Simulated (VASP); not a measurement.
Input of a VASP 6.6.1 run:

Contents of INCAR:

```
  PREC = Accurate
  ENCUT = 600
  EDIFF = 1E-8
  ISMEAR = -1
  SIGMA = 0.05
  LREAL = F
  LASPH = T
  NELM = 150
  ALGO = Normal
  ISIF = 3
  LWAVE = F
  LCHARG = F
  ISPIN = 2
  MAGMOM = 4 0
  LORBIT = 11
  LMAXMIX = 4
  GGA = PS
  IBRION = 6
  NFREE = 2
  POTIM = 0.015
  NSW = 1
```

Contents of KPOINTS:

```
regular mesh
0
Gamma
  7 7 7
```

Contents of POSCAR:

```
MnO
1.0
    0.0000000000      2.2239077028      2.2239077028
    2.2239077028      0.0000000000      2.2239077028
    2.2239077028      2.2239077028      0.0000000000
Mn O
1 1
Direct
    0.0000000000      0.0000000000      0.0000000000
    0.5000000000      0.5000000000      0.5000000000
```

Potentials or basis: VASP PAW PBE potentials, release 64 (Mn_pv, O).

The run is started by

```bash
$ cat potpaw_PBE.64/Mn_pv/POTCAR potpaw_PBE.64/O/POTCAR > POTCAR
$ mpirun -np 1 vasp_std > vasp.out
```

Estimate the elastic constants C11, C12, C44.

68, 109, 64 GPa.

Predict the Voigt bulk modulus.

95 GPa.

Estimate the net moment.

4.69 μB per cell.

Clamped-ion elastic tensor (GPa):
```
 68 109 109   0   0   0
109  68 109   0   0   0
109 109  68   0   0   0
  0   0   0  64   0   0
  0   0   0   0  64   0
  0   0   0   0   0  64
```

On the elastic constants: the cell is under a tension of 8.5 GPa (a pressure of −8.5 GPa), the mean of the first three numbers on OUTCAR's first "in kB" line. By convention, VASP's IBRION = 6 tables give the curvature of the energy in logarithmic strain, while the moduli and stability follow from the slopes of stress against strain. In a stressed cell the two differ by the pressure in the nine constants of the upper-left block (C11, C12, …, C33). So 8.5 GPa was taken from those nine, and the others, such as C44, are unchanged. That makes C11 68 GPa in place of 77, and the Voigt bulk modulus 95 GPa in place of 104.

Caveat: the cell is under stress, which shifts elastic constants; the elastic tensor has a negative eigenvalue, so either the cell is unstable as it stands or the mesh is too thin; the PAW data sets were made with another functional, which shifts forces and pressure a little; a cell with one magnetic atom can't hold antiferromagnetic order, which such compounds often take.

Cost: the PBEsol elastic-constant run behind this (2 atoms in its input) took 10 min of wall time on one MPI rank of Intel Xeon Platinum 8488C (Sapphire Rapids). The host was shared with other jobs, which can slow a run.
